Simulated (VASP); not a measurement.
# GaP in VASP: single point with PBE+D3(BJ)

Aim: the single point of GaP with PBE+D3(BJ).

Program: VASP 6.6.1. These are calculated values, not measurements. Logs are shortened: lines on timing, memory, paths and dates and some standing lists are left out, and cuts for length are marked.

### 1 The cell of the first run

The cell holds a slab with vacuum, 2 atoms: a = 3.881 Å, b = 3.881 Å, c = 15.895 Å, α = 90.00°, β = 90.00°, γ = 120.00°.

### 2 Single point, PBE+D3(BJ)

Input file INCAR:

```
SYSTEM = GaP
ALGO     = Normal         ! electronic algorithm
DIPOL    = 0.5 0.5 0.264
EDIFF    = 1E-6           ! SCF threshold, eV
ENCUT    = 400            ! plane-wave cutoff, eV
GGA      = PE             ! functional
GGA_COMPAT= .False.      
IDIPOL   = 3            
ISIF     = 2              ! what is computed and relaxed
ISMEAR   = 0              ! smearing method
IVDW     = 12             ! dispersion correction
LASPH    = .True.         ! aspherical terms in the spheres
LCHARG   = .False.        ! write CHGCAR
LDIPOL   = .True.       
LREAL    = .False.        ! projectors in reciprocal space
LWAVE    = .False.        ! write WAVECAR
NBANDS   = 16             ! bands
NELM     = 120            ! most SCF steps
NELMDL   = -8           
PREC     = Accurate       ! precision mode
SIGMA    = 0.05           ! smearing width, eV
```

Input file KPOINTS:

```
k-points
0
Gamma
  9 9 1
  0 0 0
```

Input file POSCAR:

```
GaP
1.0
    3.8810983029      0.0000000000      0.0000000000
   -1.9405491515      3.3611297249      0.0000000000
    0.0000000000      0.0000000000     15.8954031429
Ga P
1 1
Direct
    0.3333333333      0.6666666667      0.2765203942
    0.6666666667      0.3333333333      0.2516450803
```

Potentials or basis: VASP PAW PBE potentials, release 64 (Ga_d, P).

On the command line:

```sh
cat potpaw_PBE.64/Ga_d/POTCAR potpaw_PBE.64/P/POTCAR > POTCAR
mpirun -np 1 vasp_std > vasp.out
```

OUTCAR:

```text
SYSTEM = GaP
   EDIFF = 1E-6
   ENCUT = 400
   GGA = PE
   ISIF = 2
   ISMEAR = 0
   IVDW = 12
   LASPH = .True.
   LREAL = .False.
   NELM = 120
   NELMDL = -8
   PREC = Accurate
 IVDW          = 12

 ion  position               nearest neighbor table
   1  0.333  0.667  0.277-   2 2.28   2 2.28   2 2.28
   2  0.667  0.333  0.252-   1 2.28   1 2.28   1 2.28

  LATTYP: Found a hexagonal cell.
 ALAT       =     3.8810983029
 C/A-ratio  =     4.0955940567

  Lattice vectors:

 A1 = (   3.8810983029,   0.0000000000,   0.0000000000)
 A2 = (  -1.9405491515,   3.3611297249,   0.0000000000)
 A3 = (   0.0000000000,   0.0000000000,  15.8954031429)

Analysis of symmetry for initial positions (statically):
=====================================================================
 Subroutine PRICEL returns:
 Original cell was already a primitive cell.

 Routine SETGRP: Setting up the symmetry group for a
 hexagonal supercell.

 Subroutine GETGRP returns: Found  6 space group operations
 (whereof  6 operations were pure point group operations)
 out of a pool of 24 trial point group operations.

The static configuration has the point symmetry C_3v.

Analysis of symmetry for dynamics (positions and initial velocities):
=====================================================================
 Subroutine PRICEL returns:
 Original cell was already a primitive cell.

 Routine SETGRP: Setting up the symmetry group for a
 hexagonal supercell.

 Subroutine GETGRP returns: Found  6 space group operations
 (whereof  6 operations were pure point group operations)
 out of a pool of 24 trial point group operations.

The dynamic configuration has the point symmetry C_3v.

 Subroutine INISYM returns: Found  6 space group operations
 (whereof  6 operations are pure point group operations),
 and found     1 'primitive' translations

----------------------------------------------------------------------------------------

                                     Primitive cell

  volume of cell :     207.3535

  direct lattice vectors                    reciprocal lattice vectors
     3.881098303  0.000000000  0.000000000     0.257659024  0.148759507  0.000000000
    -1.940549151  3.361129725  0.000000000     0.000000000  0.297519014  0.000000000
     0.000000000  0.000000000 15.895403143     0.000000000  0.000000000  0.062911270

  length of vectors
     3.881098303  3.881098303 15.895403143     0.297519014  0.297519014  0.062911270

  position of ions in fractional coordinates (direct lattice)
     0.333333333  0.666666667  0.276520394
     0.666666667  0.333333333  0.251645080

  ion indices of the primitive-cell ions
   primitive index   ion index
                 1           1
                 2           2

----------------------------------------------------------------------------------------

 KPOINTS: k-points

Automatic generation of k-mesh.
 Grid dimensions read from file:
 generate k-points for:    9    9    1

 Generating k-lattice:

  Cartesian coordinates                     Fractional coordinates (reciprocal lattice)
     0.028628780  0.016528834  0.000000000     0.111111111 -0.000000000  0.000000000
     0.000000000  0.033057668  0.000000000     0.000000000  0.111111111  0.000000000
     0.000000000  0.000000000  0.062911270     0.000000000  0.000000000  1.000000000

  Length of vectors
     0.033057668  0.033057668  0.062911270

  Shift w.r.t. Gamma in fractional coordinates (k-lattice)
     0.000000000  0.000000000  0.000000000

 Subroutine IBZKPT returns following result:
 ===========================================

 Found     12 irreducible k-points:

 Following reciprocal coordinates:
            Coordinates               Weight
  0.000000  0.000000  0.000000      1.000000
  0.111111 -0.000000  0.000000      6.000000
  0.222222  0.000000  0.000000      6.000000
  0.333333  0.000000  0.000000      6.000000
  0.444444  0.000000  0.000000      6.000000
  0.111111  0.111111  0.000000      6.000000
  0.222222  0.111111  0.000000     12.000000
  0.333333  0.111111  0.000000     12.000000
  0.444444  0.111111  0.000000      6.000000
  0.222222  0.222222  0.000000      6.000000
  0.333333  0.222222  0.000000     12.000000
  0.333333  0.333333  0.000000      2.000000
   k-points           NKPTS =     12   k-points in BZ     NKDIM =     12   number of bands    NBANDS=     16
   number of dos      NEDOS =    301   number of ions     NIONS =      2
   total plane-waves  NPLWV =  84672
   dimension x,y,z NGX =    28 NGY =   28 NGZ =  108
   dimension x,y,z NGXF=    56 NGYF=   56 NGZF=  216
   ions per type =               1   1
   NGX,Y,Z   is equivalent  to a cutoff of  11.99, 11.99, 11.30 a.u.
   NGXF,Y,Z  is equivalent  to a cutoff of  23.99, 23.99, 22.59 a.u.
 SYSTEM =  GaP
   PREC   = accura    normal or accurate (medium, high low for compatibility)
   ISTART =      0    job   : 0-new  1-cont  2-samecut
   ICHARG =      2    charge: 1-file 2-atom 10-const
   ISPIN  =      1    spin polarized calculation?
   LNONCOLLINEAR =      F non collinear calculations
   LSORBIT =      F    spin-orbit coupling
   LASPH  =      T    aspherical Exc in radial PAW
   ENCUT  =  400.0 eV  29.40 Ry    5.42 a.u.   6.33  6.33 25.92*2*pi/ulx,y,z
   NELM   =    120;   NELMIN=  2; NELMDL= -8     # of ELM steps
   EDIFF  = 0.1E-05   stopping-criterion for ELM
   LREAL  =      F    real-space projection
   EDIFFG = 0.1E-04   stopping-criterion for IOM
   NSW    =      0    number of steps for IOM
   IBRION =     -1    ionic relax: 0-MD 1-quasi-New 2-CG
   NFREE  =      0    steps in history (QN), initial steepest desc. (CG)
   ISIF   =      2    stress and relaxation
   ISYM   =      2    0-nonsym 1-usesym 2-fastsym
   POTIM  = 0.5000    time-step for ionic-motion
   TEBEG  =    0.0;   TEEND  =   0.0 temperature during run
   PSTRESS=    0.0 pullay stress
   NELECT =      18.0000    total number of electrons
   NUPDOWN=      -1.0000    fix difference up-down
   EMIN   =  10.00;   EMAX   =-10.00  energy-range for DOS
   EFERMI =   0.00;   METHOD = LEGACY
   ISMEAR =     0;   SIGMA  =   0.05  broadening in eV -4-tet -1-fermi 0-gaus
   EFERMI_NEDOS =   21; number of points for ismear=-14 and -15
   IALGO  =     38    algorithm
   IMIX   =      4    mixing-type and parameters
     AMIX     =   0.40;   BMIX     =  1.00
     AMIX_MAG =   1.60;   BMIX_MAG =  1.00
  volume/ion in A,a.u.               =     103.68       699.65
  Fermi-wavevector in a.u.,A,eV,Ry     =   0.724873  1.369811  7.149054  0.525441
  Thomas-Fermi vector in A             =   1.815452
   LORBIT       =      0    0 simple, 1 ext, 2 COOP (PROOUT), +10 PAW based schemes
   GGA     = PE    functional components
   LHFCALC =     F    Hartree Fock is set to
   AEXX    =    0.0000 exact exchange contribution
   IVDW    =    12    specifies the selected vdW correction
   LEPSILON=     F    determine dielectric tensor
   LRPA    =     F    only Hartree local field effects (RPA)
 non-spin polarized calculation
 Gauss-broadening in eV      SIGMA  =   0.05
  energy-cutoff  :      400.00
  volume of cell :      207.35
 maximum number of plane-waves:      3783
 NGX is ok and might be reduce to    28
   NGX = 13   NGY = 13   NGZ = 51

 number of electron      17.9999994 magnetization

 dipolmoment           0.000000      0.000000     -0.057749 electrons x Angstroem

 Free energy of the ion-electron system (eV)
  ---------------------------------------------------
  ext. energy  EPLUGINS =         0.00000000
  ---------------------------------------------------
  free energy    TOTEN  =        -8.25990507 eV

  energy without entropy =       -8.25990507  energy(sigma->0) =       -8.25990507

 E-fermi :  -3.2449     XC(G=0):  -2.7355

 val. band max:       -3.4671528218   @ k =   0.3333   0.3333   0.0000
 cond. band min:      -1.6988605359   @ k =   0.0000   0.0000   0.0000
 fundamental gap:      1.7682922860
 Fermi energy:        -3.2449142226

 k-point     1 :       0.0000    0.0000    0.0000
  band No.  band energies     occupation
      1     -17.9916      2.00000
      2     -17.8577      2.00000
      3     -17.8577      2.00000
      4     -17.7971      2.00000
      5     -17.7971      2.00000
      6     -14.4870      2.00000
[... 8 lines left out ...]
     15       2.0098      0.00000
     16       3.3707      0.00000

 k-point     2 :       0.1111   -0.0000    0.0000
  band No.  band energies     occupation
      1     -17.9849      2.00000
      2     -17.8613      2.00000
      3     -17.8537      2.00000
      4     -17.7991      2.00000
      5     -17.7951      2.00000
      6     -14.3598      2.00000
[... 8 lines left out ...]
     15       2.1183      0.00000
     16       3.2129      0.00000

 k-point     3 :       0.2222    0.0000    0.0000
  band No.  band energies     occupation
      1     -17.9707      2.00000
      2     -17.8684      2.00000
      3     -17.8454      2.00000
      4     -17.8040      2.00000
      5     -17.7880      2.00000
      6     -13.9876      2.00000
[... 8 lines left out ...]
     15       3.1077      0.00000
     16       3.1888      0.00000

 k-point     4 :       0.3333    0.0000    0.0000
  band No.  band energies     occupation
      1     -17.9603      2.00000
      2     -17.8725      2.00000
      3     -17.8392      2.00000
      4     -17.8091      2.00000
      5     -17.7765      2.00000
      6     -13.4225      2.00000
[... 8 lines left out ...]
     15       4.5522      0.00000
     16       4.6636      0.00000
[... 96 lines left out ...]
 k-point    10 :       0.2222    0.2222    0.0000
  band No.  band energies     occupation
      1     -17.9469      2.00000
      2     -17.8789      2.00000
      3     -17.8397      2.00000
      4     -17.8086      2.00000
      5     -17.7762      2.00000
      6     -13.1098      2.00000
[... 8 lines left out ...]
     15       3.9470      0.00000
     16       4.2204      0.00000

 k-point    11 :       0.3333    0.2222    0.0000
  band No.  band energies     occupation
      1     -17.9377      2.00000
      2     -17.8815      2.00000
      3     -17.8400      2.00000
      4     -17.8090      2.00000
      5     -17.7738      2.00000
      6     -12.6193      2.00000
[... 8 lines left out ...]
     15       4.9304      0.00000
     16       5.0994      0.00000

 k-point    12 :       0.3333    0.3333    0.0000
  band No.  band energies     occupation
      1     -17.9284      2.00000
      2     -17.8860      2.00000
      3     -17.8410      2.00000
      4     -17.8079      2.00000
      5     -17.7759      2.00000
      6     -12.4153      2.00000
[... 8 lines left out ...]
     15       5.0053      0.00000
     16       5.0848      0.00000

------------------------ aborting loop because EDIFF is reached ----------------------------------------

 vacuum level on the upper side and lower side of the slab       (xc-potential included)        -0.396         0.240

 Edisp (eV)   -0.25910

 E8    (eV) :    -0.1170

  FORCE on cell =-STRESS in cart. coord.  units (eV):
  Direction    XX          YY          ZZ          XY          YZ          ZX
  --------------------------------------------------------------------------------------
  -------------------------------------------------------------------------------------
  Total      -0.07664    -0.07664    -0.05394     0.00000    -0.00000     0.00000
  in kB      -0.59220    -0.59220    -0.41679     0.00000    -0.00000     0.00000
  external pressure =       -0.53 kB  Pullay stress =        0.00 kB

 VOLUME and BASIS-vectors are now :
 -----------------------------------------------------------------------------
  energy-cutoff  :      400.00
  volume of cell :      207.35
      direct lattice vectors                 reciprocal lattice vectors
     3.881098303  0.000000000  0.000000000     0.257659024  0.148759507  0.000000000
    -1.940549151  3.361129725  0.000000000     0.000000000  0.297519014  0.000000000
     0.000000000  0.000000000 15.895403143     0.000000000  0.000000000  0.062911270

 POSITION                                       TOTAL-FORCE (eV/Angst)
 -----------------------------------------------------------------------------------
     -0.00000      2.24075      4.39540         0.000000     -0.000000      0.004061
      1.94055      1.12038      4.00000        -0.000000      0.000000     -0.004061
 -----------------------------------------------------------------------------------
    total drift:                               -0.000002      0.000001     -0.000966

  FREE ENERGIE OF THE ION-ELECTRON SYSTEM (eV)
  ---------------------------------------------------
  free  energy   TOTEN  =        -8.5190062591 eV

  energy  without entropy=       -8.5190062591  energy(sigma->0) =       -8.51900626

 vacuum level on the upper side and lower side of the slab         1.466         2.261
```

It took 57 s on 1 thread of Intel Xeon 8481C, shared host; peak memory 0.28 GiB.

Results:

```yaml
Free_energy: -8.5190 eV
Largest_force: 0.004 eV/Å
Band_gap_on_the_k_mesh: 1.77 eV (least direct gap 2.19 eV)
Dispersion_energy_per_atom: -0.130 eV
```

Forces on the atoms (eV/Å):
```
Ga   0.000  0.000  0.004
P    0.000  0.000 -0.004
```
